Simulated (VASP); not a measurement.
# KBr (Imm2) in VASP: a series of runs

The runs below take KBr through single point, with PBE.

Program: VASP 6.6.1. These are calculated values, not measurements. Logs are shortened: lines on timing, memory, paths and dates and some standing lists are left out, and cuts for length are marked.

## 1. The cell of the first run

Symmetry: Imm2, No. 44, orthorhombic system. Conventional cell: a = 4.656 Å, b = 6.585 Å, c = 4.656 Å, α = 90.00°, β = 90.00°, γ = 90.00°. K (site symmetry mm2) has 6 Br at 3.01 to 3.61 Å within 4.0 Å. Br (site symmetry mm2) has 6 K at 3.01 to 3.61 Å within 4.0 Å.

## 2. Single point, PBE (atom 1 (K) moved by (-0.300, -0.300) A along y and z)

INCAR

```
SYSTEM = KBr
  PREC = Accurate
  ENCUT = 520
  EDIFF = 1E-6
  ISMEAR = 0
  SIGMA = 0.05
  LREAL = .False.
  LASPH = .True.
  NELM = 100
  ALGO = Normal
  ISIF = 2
  LWAVE = .False.
  LCHARG = .True.
  GGA = PE
  LELF = .True.
  LVHAR = .True.
  NBANDS = 15
```

KPOINTS

```
Automatic mesh
0
Gamma
  6 6 6
  0 0 0
```

POSCAR

```
KBr
1.0
    0.0000000000      3.2925000000      3.2925000000
    3.2925000000      0.0000000000      3.2925000000
    3.2925000000      3.2925000000      0.0000000000
K Br
1 1
Direct
   -0.0911161731      0.0000000000      0.0000000000
    0.5000000000      0.5000000000      0.5000000000
```

Potentials or basis: VASP PAW PBE potentials, release 64 (K_sv, Br).

Command:

```
> cat potpaw_PBE.64/K_sv/POTCAR potpaw_PBE.64/Br/POTCAR > POTCAR
> mpirun -np 1 vasp_std > vasp.out
```

OUTCAR:

```text
SYSTEM = KBr
   PREC = Accurate
   ENCUT = 520
   EDIFF = 1E-6
   ISMEAR = 0
   LREAL = .False.
   LASPH = .True.
   NELM = 100
   ISIF = 2
   GGA = PE

 ion  position               nearest neighbor table
   1  0.909  0.000  0.000-   2 3.01   2 3.01
   2  0.500  0.500  0.500-   1 3.01   1 3.01

  LATTYP: Found a face centered cubic cell.
 ALAT       =     6.5850000000

  Lattice vectors:

 A1 = (   0.0000000000,   3.2925000000,   3.2925000000)
 A2 = (   3.2925000000,   0.0000000000,   3.2925000000)
 A3 = (   3.2925000000,   3.2925000000,   0.0000000000)

Analysis of symmetry for initial positions (statically):
=====================================================================
 Subroutine PRICEL returns:
 Original cell was already a primitive cell.

 Routine SETGRP: Setting up the symmetry group for a
 face centered cubic supercell.

 Subroutine GETGRP returns: Found  4 space group operations
 (whereof  4 operations were pure point group operations)
 out of a pool of 48 trial point group operations.

The static configuration has the point symmetry C_2v.

Analysis of symmetry for dynamics (positions and initial velocities):
=====================================================================
 Subroutine PRICEL returns:
 Original cell was already a primitive cell.

 Routine SETGRP: Setting up the symmetry group for a
 face centered cubic supercell.

 Subroutine GETGRP returns: Found  4 space group operations
 (whereof  4 operations were pure point group operations)
 out of a pool of 48 trial point group operations.

The dynamic configuration has the point symmetry C_2v.

 Subroutine INISYM returns: Found  4 space group operations
 (whereof  4 operations are pure point group operations),
 and found     1 'primitive' translations

----------------------------------------------------------------------------------------

                                     Primitive cell

  volume of cell :      71.3851

  direct lattice vectors                    reciprocal lattice vectors
     0.000000000  3.292500000  3.292500000    -0.151860289  0.151860289  0.151860289
     3.292500000  0.000000000  3.292500000     0.151860289 -0.151860289  0.151860289
     3.292500000  3.292500000  0.000000000     0.151860289  0.151860289 -0.151860289

  length of vectors
     4.656298154  4.656298154  4.656298154     0.263029735  0.263029735  0.263029735

  position of ions in fractional coordinates (direct lattice)
     0.908883827  0.000000000  0.000000000
     0.500000000  0.500000000  0.500000000

  ion indices of the primitive-cell ions
   primitive index   ion index
                 1           1
                 2           2

----------------------------------------------------------------------------------------

 KPOINTS: Automatic mesh

Automatic generation of k-mesh.
 Grid dimensions read from file:
 generate k-points for:    6    6    6

 Generating k-lattice:

  Cartesian coordinates                     Fractional coordinates (reciprocal lattice)
    -0.025310048  0.025310048  0.025310048     0.166666667  0.000000000  0.000000000
     0.025310048 -0.025310048  0.025310048     0.000000000  0.166666667  0.000000000
     0.025310048  0.025310048 -0.025310048     0.000000000  0.000000000  0.166666667

  Length of vectors
     0.043838289  0.043838289  0.043838289

  Shift w.r.t. Gamma in fractional coordinates (k-lattice)
     0.000000000  0.000000000  0.000000000

 Subroutine IBZKPT returns following result:
 ===========================================

 Found     46 irreducible k-points:

 Following reciprocal coordinates:
            Coordinates               Weight
  0.000000  0.000000  0.000000      1.000000
  0.166667  0.000000  0.000000      4.000000
  0.000000  0.166667  0.000000      4.000000
  0.333333  0.000000  0.000000      4.000000
  0.000000  0.333333  0.000000      4.000000
  0.500000  0.000000  0.000000      2.000000
[... 16 lines left out ...]
  0.000000 -0.166667  0.166667      2.000000
 -0.333333 -0.166667 -0.166667      2.000000
 [... further k-points ...]
   k-points           NKPTS =     46   k-points in BZ     NKDIM =     46   number of bands    NBANDS=     15
   number of dos      NEDOS =    301   number of ions     NIONS =      2
   total plane-waves  NPLWV =  46656
   dimension x,y,z NGX =    36 NGY =   36 NGZ =   36
   dimension x,y,z NGXF=    72 NGYF=   72 NGZF=   72
   ions per type =               1   1
   NGX,Y,Z   is equivalent  to a cutoff of  12.85, 12.85, 12.85 a.u.
   NGXF,Y,Z  is equivalent  to a cutoff of  25.71, 25.71, 25.71 a.u.
 SYSTEM =  KBr
   PREC   = accura    normal or accurate (medium, high low for compatibility)
   ISTART =      0    job   : 0-new  1-cont  2-samecut
   ICHARG =      2    charge: 1-file 2-atom 10-const
   ISPIN  =      1    spin polarized calculation?
   LNONCOLLINEAR =      F non collinear calculations
   LSORBIT =      F    spin-orbit coupling
   LASPH  =      T    aspherical Exc in radial PAW
   ENCUT  =  520.0 eV  38.22 Ry    6.18 a.u.   8.66  8.66  8.66*2*pi/ulx,y,z
   NELM   =    100;   NELMIN=  2; NELMDL= -5     # of ELM steps
   EDIFF  = 0.1E-05   stopping-criterion for ELM
   LREAL  =      F    real-space projection
   EDIFFG = 0.1E-04   stopping-criterion for IOM
   NSW    =      0    number of steps for IOM
   IBRION =     -1    ionic relax: 0-MD 1-quasi-New 2-CG
   NFREE  =      0    steps in history (QN), initial steepest desc. (CG)
   ISIF   =      2    stress and relaxation
   ISYM   =      2    0-nonsym 1-usesym 2-fastsym
   POTIM  = 0.5000    time-step for ionic-motion
   TEBEG  =    0.0;   TEEND  =   0.0 temperature during run
   PSTRESS=    0.0 pullay stress
   NELECT =      16.0000    total number of electrons
   NUPDOWN=      -1.0000    fix difference up-down
   EMIN   =  10.00;   EMAX   =-10.00  energy-range for DOS
   EFERMI =   0.00;   METHOD = LEGACY
   ISMEAR =     0;   SIGMA  =   0.05  broadening in eV -4-tet -1-fermi 0-gaus
   EFERMI_NEDOS =   21; number of points for ismear=-14 and -15
   IALGO  =     38    algorithm
   IMIX   =      4    mixing-type and parameters
     AMIX     =   0.40;   BMIX     =  1.00
     AMIX_MAG =   1.60;   BMIX_MAG =  1.00
  volume/ion in A,a.u.               =      35.69       240.87
  Fermi-wavevector in a.u.,A,eV,Ry     =   0.994441  1.879221 13.454978  0.988913
  Thomas-Fermi vector in A             =   2.126392
   LORBIT       =      0    0 simple, 1 ext, 2 COOP (PROOUT), +10 PAW based schemes
   GGA     = PE    functional components
   LHFCALC =     F    Hartree Fock is set to
   AEXX    =    0.0000 exact exchange contribution
   IVDW    =     0    specifies the selected vdW correction
   LEPSILON=     F    determine dielectric tensor
   LRPA    =     F    only Hartree local field effects (RPA)
 non-spin polarized calculation
 Gauss-broadening in eV      SIGMA  =   0.05
  energy-cutoff  :      520.00
  volume of cell :       71.39
 maximum number of plane-waves:      1948
 NGX is ok and might be reduce to    36

 number of electron      15.9999998 magnetization

 Free energy of the ion-electron system (eV)
  ---------------------------------------------------
  ext. energy  EPLUGINS =         0.00000000
  ---------------------------------------------------
  free energy    TOTEN  =        -6.08979391 eV

  energy without entropy =       -6.08979391  energy(sigma->0) =       -6.08979391

 E-fermi :  -1.4540     XC(G=0):  -7.3741

 val. band max:       -1.7647086777   @ k =   0.0000   0.0000   0.0000
 cond. band min:       2.7308335410   @ k =   0.0000   0.0000   0.0000
 fundamental gap:      4.4955422188
 Fermi energy:        -1.4539568804

 k-point     1 :       0.0000    0.0000    0.0000
  band No.  band energies     occupation
      1     -29.4346      2.00000
      2     -14.0797      2.00000
      3     -12.9328      2.00000
      4     -12.9143      2.00000
      5     -12.8780      2.00000
      6      -1.7804      2.00000
      7      -1.7710      2.00000
      8      -1.7647      2.00000
      9       2.7308      0.00000
     10       5.8588      0.00000
     11       6.0631      0.00000
     12       6.1911      0.00000
     13       6.8615      0.00000
     14       7.0143      0.00000
     15       9.5563      0.00000

 k-point     2 :       0.1667    0.0000    0.0000
  band No.  band energies     occupation
      1     -29.4331      2.00000
      2     -14.1219      2.00000
      3     -12.9346      2.00000
      4     -12.9217      2.00000
      5     -12.8144      2.00000
      6      -2.1214      2.00000
      7      -1.8601      2.00000
      8      -1.8390      2.00000
      9       3.3807      0.00000
     10       5.8962      0.00000
     11       6.1546      0.00000
     12       6.3352      0.00000
     13       7.3417      0.00000
     14       7.3792      0.00000
     15      10.3640      0.00000

 k-point     3 :       0.0000    0.1667    0.0000
  band No.  band energies     occupation
      1     -29.4330      2.00000
      2     -14.1368      2.00000
      3     -12.9394      2.00000
      4     -12.9204      2.00000
      5     -12.7955      2.00000
      6      -2.1313      2.00000
      7      -1.8446      2.00000
      8      -1.8124      2.00000
      9       3.3795      0.00000
     10       5.6266      0.00000
     11       6.1906      0.00000
     12       6.3365      0.00000
     13       7.3614      0.00000
     14       7.6062      0.00000
     15      10.4346      0.00000
[... 343 lines left out ...]
 k-point    23 :       0.0000   -0.1667    0.1667
  band No.  band energies     occupation
      1     -29.4308      2.00000
      2     -14.1991      2.00000
      3     -12.9376      2.00000
      4     -12.9341      2.00000
      5     -12.7110      2.00000
      6      -2.4216      2.00000
      7      -1.9626      2.00000
      8      -1.8927      2.00000
      9       4.1333      0.00000
     10       5.5402      0.00000
     11       6.4846      0.00000
     12       6.7819      0.00000
     13       7.4260      0.00000
     14       8.6945      0.00000
     15      10.0022      0.00000

 k-point    24 :      -0.3333   -0.1667   -0.1667
  band No.  band energies     occupation
      1     -29.4312      2.00000
      2     -14.1579      2.00000
      3     -12.9346      2.00000
      4     -12.9334      2.00000
      5     -12.7573      2.00000
      6      -2.4382      2.00000
      7      -1.9717      2.00000
      8      -1.9551      2.00000
      9       4.1772      0.00000
     10       5.7307      0.00000
     11       6.4754      0.00000
     12       7.1184      0.00000
     13       7.6019      0.00000
     14       8.0815      0.00000
     15      10.0067      0.00000

 [... further k-points ...]
[... 5 lines left out ...]
  --------------------------------------------------------------------------------------
  -------------------------------------------------------------------------------------
  Total        0.2716408      1.1437855      1.1437855      0.0000000     -0.2591101      0.0000000
  in kB        6.0967480     25.6712986     25.6712986      0.0000000     -5.8155072      0.0000000
  external PRESSURE =      19.1464484 kB  Pullay stress =       0.0000000 kB

 VOLUME and BASIS-vectors are now :
 -----------------------------------------------------------------------------
  energy-cutoff  :      520.00
  volume of cell :       71.39
      direct lattice vectors                 reciprocal lattice vectors
     0.000000000  3.292500000  3.292500000    -0.151860289  0.151860289  0.151860289
     3.292500000  0.000000000  3.292500000     0.151860289 -0.151860289  0.151860289
     3.292500000  3.292500000  0.000000000     0.151860289  0.151860289 -0.151860289

 POSITION                                       TOTAL-FORCE (eV/Angst)
 -----------------------------------------------------------------------------------
      0.00000      2.99250      2.99250        -0.000000      0.432360      0.432360
      3.29250      3.29250      3.29250         0.000000     -0.432360     -0.432360
 -----------------------------------------------------------------------------------
    total drift:                               -0.000000      0.000102      0.000102

  FREE ENERGIE OF THE ION-ELECTRON SYSTEM (eV)
  ---------------------------------------------------
  free  energy   TOTEN  =        -6.0897939114 eV

  energy  without entropy=       -6.0897939114  energy(sigma->0) =       -6.08979391
```

It took 62 s on 1 thread of Intel Xeon Platinum 8375C at 2.90GHz (Ice Lake), shared host; peak memory 0.22 GiB.

What came out:

| Property | Result |
| --- | --- |
| Free energy | -6.0898 eV |
| Pressure | 1.9 GPa |
| Largest force | 0.611 eV/Å |
| Band gap on the k mesh | 4.50 eV |

Forces in eV/Å, atoms in the order of the input:
```
K    0.000  0.432  0.432
Br   0.000 -0.432 -0.432
```

Stress tensor (GPa, compression positive):
```
 0.61  0.00  0.00
 0.00  2.57 -0.58
 0.00 -0.58  2.57
```

Caveat: the cell differs from its parent crystal (atom 1 (K) moved by (-0.300, -0.300) A along y and z).

[end of part 1 of 2]
